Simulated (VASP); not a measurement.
# Y2C (Cm) in VASP: further runs

The runs below take Y2C through single point, with LDA.

Program: VASP 6.6.1. These are calculated values, not measurements. Logs are shortened: lines on timing, memory, paths and dates and some standing lists are left out, and cuts for length are marked.

**1. The cell of the first run**

Symmetry: Cm, No. 8, monoclinic system. The conventional cell has a = 6.278 Å, b = 3.625 Å, c = 6.343 Å, α = 90.00°, β = 109.26°, γ = 90.00°. Y (site symmetry m) has 1 C at 1.45 Å within 1.9 Å. Y (site symmetry m) has 3 C at 2.52 to 3.02 Å and 2 Y at 3.09 Å within 3.3 Å. Within 1.9 Å of C (site symmetry m) lie 1 Y at 1.45 Å.

**2. Single point, LDA (shortest bond scaled by 0.58)**

Input file INCAR:

```
SYSTEM = Y2C
PREC     = Accurate       ! precision mode
ENCUT    = 520            ! plane-wave cutoff, eV
EDIFF    = 1E-7           ! SCF threshold, eV
ISMEAR   = -1             ! smearing method
SIGMA    = 0.05           ! smearing width, eV
LREAL    = .False.        ! projectors in reciprocal space
LASPH    = .True.         ! aspherical terms in the spheres
NELM     = 60             ! most SCF steps
ALGO     = Normal         ! electronic algorithm
ISIF     = 2              ! what is computed and relaxed
LWAVE    = .False.        ! write WAVECAR
LCHARG   = .False.        ! write CHGCAR
NBANDS   = 20             ! bands
```

Input file KPOINTS:

```
Automatic mesh
0
Gamma
  10 10 10
  0 0 0
```

Input file POSCAR:

```
Y2C
1.0
    1.8124150000      1.0463982881      5.9880000000
   -1.8124150000      1.0463982881      5.9880000000
    0.0000000000     -2.0927965763      5.9880000000
Y C
2 1
Direct
    0.2037647000      0.2037647000      0.4137647000
    0.7420700000      0.7420700000      0.7420700000
    0.0541653000      0.0541653000     -0.1558347000
```

Potentials or basis: VASP PAW LDA potentials, release 64 (Y_sv, C).

Launch:

```
> cat potpaw_LDA.64/Y_sv/POTCAR potpaw_LDA.64/C/POTCAR > POTCAR
> mpirun -np 1 vasp_std > vasp.out
```

OUTCAR:

```text
SYSTEM = Y2C
   PREC = Accurate
   ENCUT = 520
   EDIFF = 1E-7
   ISMEAR = -1
   LREAL = .False.
   LASPH = .True.
   NELM = 60
   ISIF = 2

 ion  position               nearest neighbor table
   1  0.204  0.204  0.414-   3 1.45   3 2.76   3 2.76   2 3.09   2 3.09   2 3.51   2 3.93   2 4.27
                             2 4.27
   2  0.742  0.742  0.742-   3 2.52   3 2.52   3 3.02   1 3.09   1 3.09   1 3.51   1 3.93   1 4.27
                             1 4.27
   3  0.054  0.054  0.844-   1 1.45   2 2.52   2 2.52   1 2.76   1 2.76   2 3.02

 -----------------------------------------------------------------------------
|                                                                             |
|           W    W    AA    RRRRR   N    N  II  N    N   GGGG   !!!           |
|           W    W   A  A   R    R  NN   N  II  NN   N  G    G  !!!           |
|           W    W  A    A  R    R  N N  N  II  N N  N  G       !!!           |
|           W WW W  AAAAAA  RRRRR   N  N N  II  N  N N  G  GGG   !            |
|           WW  WW  A    A  R   R   N   NN  II  N   NN  G    G                |
|           W    W  A    A  R    R  N    N  II  N    N   GGGG   !!!           |
|                                                                             |
|     The distance between some ions is very small. Please check the          |
|     nearest-neighbor list in the OUTCAR file.                               |
|     I HOPE YOU KNOW WHAT YOU ARE DOING!                                     |
|                                                                             |
 -----------------------------------------------------------------------------

  LATTYP: Found a trigonal (rhomboedric) cell.
 ALAT       =     6.3431807092
 COS(alpha) =     0.8367207025

  Lattice vectors:

 A1 = (   1.8124150000,   1.0463982881,   5.9880000000)
 A2 = (  -1.8124150000,   1.0463982881,   5.9880000000)
 A3 = (   0.0000000000,  -2.0927965763,   5.9880000000)

Analysis of symmetry for initial positions (statically):
=====================================================================
 Subroutine PRICEL returns:
 Original cell was already a primitive cell.

 Routine SETGRP: Setting up the symmetry group for a
 trigonal (rhombohedral) supercell.

 Subroutine GETGRP returns: Found  2 space group operations
 (whereof  2 operations were pure point group operations)
 out of a pool of 12 trial point group operations.

The static configuration has the point symmetry C_1h.

Analysis of symmetry for dynamics (positions and initial velocities):
=====================================================================
 Subroutine PRICEL returns:
 Original cell was already a primitive cell.

 Routine SETGRP: Setting up the symmetry group for a
 trigonal (rhombohedral) supercell.

 Subroutine GETGRP returns: Found  2 space group operations
 (whereof  2 operations were pure point group operations)
 out of a pool of 12 trial point group operations.

The dynamic configuration has the point symmetry C_1h.

 Subroutine INISYM returns: Found  2 space group operations
 (whereof  2 operations are pure point group operations),
 and found     1 'primitive' translations

----------------------------------------------------------------------------------------

                                     Primitive cell

  volume of cell :      68.1377

  direct lattice vectors                    reciprocal lattice vectors
     1.812415000  1.046398288  5.988000000     0.275875007  0.159276509  0.055666889
    -1.812415000  1.046398288  5.988000000    -0.275875007  0.159276509  0.055666889
     0.000000000 -2.092796576  5.988000000     0.000000000 -0.318553019  0.055666889

  length of vectors
     6.343180709  6.343180709  6.343180709     0.323380315  0.323380315  0.323380315

  position of ions in fractional coordinates (direct lattice)
     0.203764700  0.203764700  0.413764700
     0.742070000  0.742070000  0.742070000
     0.054165300  0.054165300  0.844165300

  ion indices of the primitive-cell ions
   primitive index   ion index
                 1           1
                 2           2
                 3           3

----------------------------------------------------------------------------------------

 KPOINTS: Automatic mesh

Automatic generation of k-mesh.
 Grid dimensions read from file:
 generate k-points for:   10   10   10

 Generating k-lattice:

  Cartesian coordinates                     Fractional coordinates (reciprocal lattice)
     0.027587501  0.015927651  0.005566689     0.100000000 -0.000000000  0.000000000
    -0.027587501  0.015927651  0.005566689    -0.000000000  0.100000000  0.000000000
     0.000000000 -0.031855302  0.005566689     0.000000000  0.000000000  0.100000000

  Length of vectors
     0.032338032  0.032338032  0.032338032

  Shift w.r.t. Gamma in fractional coordinates (k-lattice)
     0.000000000  0.000000000  0.000000000

 Subroutine IBZKPT returns following result:
 ===========================================

 Found    282 irreducible k-points:

 Following reciprocal coordinates:
            Coordinates               Weight
  0.000000  0.000000  0.000000      1.000000
  0.100000 -0.000000  0.000000      4.000000
  0.000000  0.000000  0.100000      2.000000
  0.200000 -0.000000  0.000000      4.000000
  0.000000  0.000000  0.200000      2.000000
  0.300000 -0.000000  0.000000      4.000000
[... 16 lines left out ...]
  0.500000  0.100000  0.000000      4.000000
  0.500000 -0.000000 -0.100000      4.000000
 [... further k-points ...]
   k-points           NKPTS =    282   k-points in BZ     NKDIM =    282   number of bands    NBANDS=     20
   number of dos      NEDOS =    301   number of ions     NIONS =      3
   total plane-waves  NPLWV = 110592
   dimension x,y,z NGX =    48 NGY =   48 NGZ =   48
   dimension x,y,z NGXF=    96 NGYF=   96 NGZF=   96
   ions per type =               2   1
   NGX,Y,Z   is equivalent  to a cutoff of  12.58, 12.58, 12.58 a.u.
   NGXF,Y,Z  is equivalent  to a cutoff of  25.16, 25.16, 25.16 a.u.
 SYSTEM =  Y2C
   PREC   = accura    normal or accurate (medium, high low for compatibility)
   ISTART =      0    job   : 0-new  1-cont  2-samecut
   ICHARG =      2    charge: 1-file 2-atom 10-const
   ISPIN  =      1    spin polarized calculation?
   LNONCOLLINEAR =      F non collinear calculations
   LSORBIT =      F    spin-orbit coupling
   LASPH  =      T    aspherical Exc in radial PAW
   ENCUT  =  520.0 eV  38.22 Ry    6.18 a.u.  11.79 11.79 11.79*2*pi/ulx,y,z
   NELM   =     60;   NELMIN=  2; NELMDL= -5     # of ELM steps
   EDIFF  = 0.1E-06   stopping-criterion for ELM
   LREAL  =      F    real-space projection
   EDIFFG = 0.1E-05   stopping-criterion for IOM
   NSW    =      0    number of steps for IOM
   IBRION =     -1    ionic relax: 0-MD 1-quasi-New 2-CG
   NFREE  =      0    steps in history (QN), initial steepest desc. (CG)
   ISIF   =      2    stress and relaxation
   ISYM   =      2    0-nonsym 1-usesym 2-fastsym
   POTIM  = 0.5000    time-step for ionic-motion
   TEBEG  =    0.0;   TEEND  =   0.0 temperature during run
   PSTRESS=    0.0 pullay stress
   NELECT =      26.0000    total number of electrons
   NUPDOWN=      -1.0000    fix difference up-down
   EMIN   =  10.00;   EMAX   =-10.00  energy-range for DOS
   EFERMI =   0.00;   METHOD = LEGACY
   ISMEAR =    -1;   SIGMA  =   0.05  broadening in eV -4-tet -1-fermi 0-gaus
   EFERMI_NEDOS =   21; number of points for ismear=-14 and -15
   IALGO  =     38    algorithm
   IMIX   =      4    mixing-type and parameters
     AMIX     =   0.40;   BMIX     =  1.00
     AMIX_MAG =   1.60;   BMIX_MAG =  1.00
  volume/ion in A,a.u.               =      22.71       153.27
  Fermi-wavevector in a.u.,A,eV,Ry     =   1.187417  2.243893 19.183669  1.409960
  Thomas-Fermi vector in A             =   2.323569
   LORBIT       =      0    0 simple, 1 ext, 2 COOP (PROOUT), +10 PAW based schemes
   GGA     = CA    functional components
   LHFCALC =     F    Hartree Fock is set to
   AEXX    =    0.0000 exact exchange contribution
   IVDW    =     0    specifies the selected vdW correction
   LEPSILON=     F    determine dielectric tensor
   LRPA    =     F    only Hartree local field effects (RPA)
 non-spin polarized calculation
  energy-cutoff  :      520.00
  volume of cell :       68.14
 maximum number of plane-waves:      1853
   NGX = 23   NGY = 23   NGZ = 23

 number of electron      26.0000000 magnetization

 Free energy of the ion-electron system (eV)
  ---------------------------------------------------
  ext. energy  EPLUGINS =         0.00000000
  ---------------------------------------------------
  free energy    TOTEN  =       -15.46834511 eV

  energy without entropy =      -15.44943061  energy(sigma->0) =      -15.45888786

 E-fermi :   3.0695     XC(G=0):  -9.8774

 val. band max:        3.0607598522   @ k =   0.1000   0.1000   0.0000
 cond. band min:       3.0704307670   @ k =   0.3000  -0.0000  -0.4000
 fundamental gap:      0.0096709148
 Fermi energy:         3.0695482622

 k-point     1 :       0.0000    0.0000    0.0000
  band No.  band energies     occupation
      1     -39.4983      2.00000
      2     -38.4426      2.00000
      3     -20.7806      2.00000
      4     -19.6978      2.00000
      5     -19.4139      2.00000
      6     -19.4090      2.00000
[... 12 lines left out ...]
     19       7.0463      0.00000
     20       8.6128      0.00000

 k-point     2 :       0.1000   -0.0000    0.0000
  band No.  band energies     occupation
      1     -39.4937      2.00000
      2     -38.4391      2.00000
      3     -20.7873      2.00000
      4     -19.7045      2.00000
      5     -19.4521      2.00000
      6     -19.4171      2.00000
[... 12 lines left out ...]
     19       7.1992      0.00000
     20       8.4010      0.00000
[... 465 lines left out ...]
      3     -20.8956      2.00000
      4     -19.7958      2.00000
      5     -19.7284      2.00000
      6     -19.5077      2.00000
[... 12 lines left out ...]
     19       8.0753      0.00000
     20       8.5749      0.00000

 k-point    24 :       0.5000   -0.0000   -0.1000
  band No.  band energies     occupation
      1     -39.4502      2.00000
      2     -38.4062      2.00000
      3     -20.8789      2.00000
      4     -19.7838      2.00000
      5     -19.7433      2.00000
      6     -19.5112      2.00000
[... 12 lines left out ...]
     19       7.8159      0.00000
     20       8.8408      0.00000

 [... further k-points ...]

------------------------ aborting loop because EDIFF is reached ----------------------------------------

  FORCE on cell =-STRESS in cart. coord.  units (eV):
  Direction    XX          YY          ZZ          XY          YZ          ZX
  --------------------------------------------------------------------------------------
  -------------------------------------------------------------------------------------
  Total       -1.5350132     27.8156484     13.2142274      0.0000000    -20.8543981      0.0000000
  in kB      -36.0939972    654.0516723    310.7167379      0.0000000   -490.3662058      0.0000000
  external PRESSURE =     309.5581377 kB  Pullay stress =       0.0000000 kB

 VOLUME and BASIS-vectors are now :
 -----------------------------------------------------------------------------
  energy-cutoff  :      520.00
  volume of cell :       68.14
      direct lattice vectors                 reciprocal lattice vectors
     1.812415000  1.046398288  5.988000000     0.275875007  0.159276509  0.055666889
    -1.812415000  1.046398288  5.988000000    -0.275875007  0.159276509  0.055666889
     0.000000000 -2.092796576  5.988000000     0.000000000 -0.318553019  0.055666889

 POSITION                                       TOTAL-FORCE (eV/Angst)
 -----------------------------------------------------------------------------------
      0.00000     -0.43949      4.91791         0.000000     26.490982    -18.447953
      0.00000     -0.00000     13.33055         0.000000     -0.247233      0.788548
      0.00000     -1.65331      5.70355         0.000000    -26.243749     17.659405
 -----------------------------------------------------------------------------------
    total drift:                                0.000000      0.000185     -0.000103

  FREE ENERGIE OF THE ION-ELECTRON SYSTEM (eV)
  ---------------------------------------------------
  free  energy   TOTEN  =       -15.4683451102 eV

  energy  without entropy=      -15.4494306096  energy(sigma->0) =      -15.45888786
```

It took 17 min on 1 thread of Intel Xeon Platinum 8488C (Sapphire Rapids), shared host; peak memory 0.56 GiB.

Results:

| Quantity | Value |
| --- | --- |
| Free energy | -15.4683 eV |
| Pressure | 31.0 GPa |
| Largest force | 32.282 eV/Å |
| Band gap on the k mesh | zero (bands 13 and 14 overlap by 0.39 eV) |

Forces in eV/Å, atoms in the order of the input:
```
Y     0.000  26.491 -18.448
Y     0.000  -0.247   0.789
C     0.000 -26.244  17.659
```

Caveat: the cell differs from its parent crystal (shortest bond scaled by 0.58); atoms lie so close that the PAW spheres overlap strongly, which falsifies energies and pressures; the stress differs along the axes, from -4 to 65 GPa; forces of over 1 eV/Å act on the atoms, so gaps and moduli don't describe the material at rest.

**3. Single point, LDA (shortest bond scaled by 0.58)**

Input file INCAR:

```
ALGO = Normal
EDIFF = 1E-6
ENCUT = 520
ISIF = 2
ISMEAR = -1
LASPH = T
LCHARG = F
LREAL = F
LWAVE = F
NBANDS = 20
NELM = 60
PREC = Accurate
SIGMA = 0.05
```

Input file KPOINTS:

```
k-points
0
Gamma
  10 10 10
```

POSCAR is that of step 2.

Potentials or basis: VASP PAW LDA potentials, release 64 (Y_sv, C).

Launch:

```
> cat potpaw_LDA.64/Y_sv/POTCAR potpaw_LDA.64/C/POTCAR > POTCAR
> mpirun -np 1 vasp_std > vasp.out
```

Run time: 15 min. Hardware: 1 thread of Intel Xeon Platinum 8488C (Sapphire Rapids), shared host; peak memory 0.56 GiB.

It converged, with:

| Property | Result |
| --- | --- |
| Free energy | -15.4683 eV |
| Pressure | 31.0 GPa |
| Largest force | 32.281 eV/Å |
| Band gap on the k mesh | zero (bands 13 and 14 overlap by 0.39 eV) |

Forces on the atoms (eV/Å):
```
Y     0.000  26.491 -18.447
Y     0.000  -0.247   0.788
C     0.000 -26.243  17.659
```

Stress tensor (GPa, compression positive):
```
 -3.59   0.00   0.00
  0.00  65.41 -49.03
  0.00 -49.03  31.09
```

Levels at points of the mesh, in eV from the Fermi level:
| k point | band 11 | band 12 | band 13 | band 14 | band 15 | band 16 |
| --- | --- | --- | --- | --- | --- | --- |
| (0.00, 0.00, 0.00) | -3.36 | -1.71 | -0.84 | -0.04 | 1.45 | 2.38 |
| (0.50, 0.00, 0.00) | -2.71 | -0.72 | -0.44 | 0.51 | 1.19 | 2.42 |
| (0.00, 0.00, 0.50) | -2.38 | -1.02 | -0.63 | 0.39 | 1.15 | 2.55 |
| (0.50, 0.50, 0.00) | -2.44 | -0.84 | -0.46 | 0.24 | 1.38 | 2.30 |
| (0.50, 0.00, 0.50) | -2.85 | -0.83 | -0.28 | 0.22 | 1.53 | 3.08 |
| (0.50, 0.50, 0.50) | -3.34 | -2.14 | -0.62 | 0.24 | 1.61 | 2.18 |

Caveat: the cell differs from its parent crystal (shortest bond scaled by 0.58); atoms lie so close that the PAW spheres overlap strongly, which falsifies energies and pressures; the stress differs along the axes, from -4 to 65 GPa; forces of over 1 eV/Å act on the atoms, so gaps and moduli don't describe the material at rest.
